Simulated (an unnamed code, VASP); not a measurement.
**Ag: VASP beside the unnamed code**

```
Ag
1.0
     3.26854    0.00000    0.00000
     0.00000    3.26854    0.00000
     0.04903    0.00000    3.26854
Ag
2
Direct
  0.00000 0.00000 0.00000
  0.50000 0.50000 0.50000
```

Change from the starting cell: shear of c along a, cell held, atoms relaxed: +1.5 %.

Alike in both runs: task single point; functional r2SCAN; k mesh 16 × 16 × 16; occupations gaussian, width 0.1 eV; no spin polarisation.

|  | VASP | unnamed code |
| --- | --- | --- |
| version | VASP 6.6.1 | unnamed code |
| potentials or method | VASP PAW PBE potentials, release 64 (Ag) | scalar-relativistic, plane waves, PAW |
| plane-wave cutoff (eV) | 520 | 500 |
| valence electrons in the cell | 22 | 38 |

|  | VASP | unnamed code | unnamed code less VASP |
| --- | --- | --- | --- |
| gap on the k mesh at the Fermi level (eV) | none | none | - |
| pressure (GPa) | -0.1 | -0.2 | -0.13 |
| traceless stress, the component that is largest in VASP (GPa) | -0.90 | -0.89 | +0.007 |

VASP's potentials were made for PBE, not for r2SCAN. A gap of «none» marks a metal or a gap that the smearing closes. VASP's potentials hold 22 valence electrons a cell and the unnamed code's 38, so a difference there can come from the potentials and not from the codes.

How long it took:

|  | VASP | unnamed code |
| --- | --- | --- |
| wall time | not given | 130 s |
| run on | 1 core | 1 thread |
| processor | virtual AMD Turin | Intel Xeon at 2.5 GHz (Skylake/Cascade Lake) |
| launch command | `mpirun -np 1 vasp_std > vasp.out` | `dft run input.yaml --threads 1 --pin off --max-ram 2560MiB --backend cpu --events-out ev --progress --plain --runs-dir out` |

Each time is that of a single run on a shared host, so it is rough. A run may also have computed things that aren't shown. The unnamed code was a development build. These times show the scale of the cost.
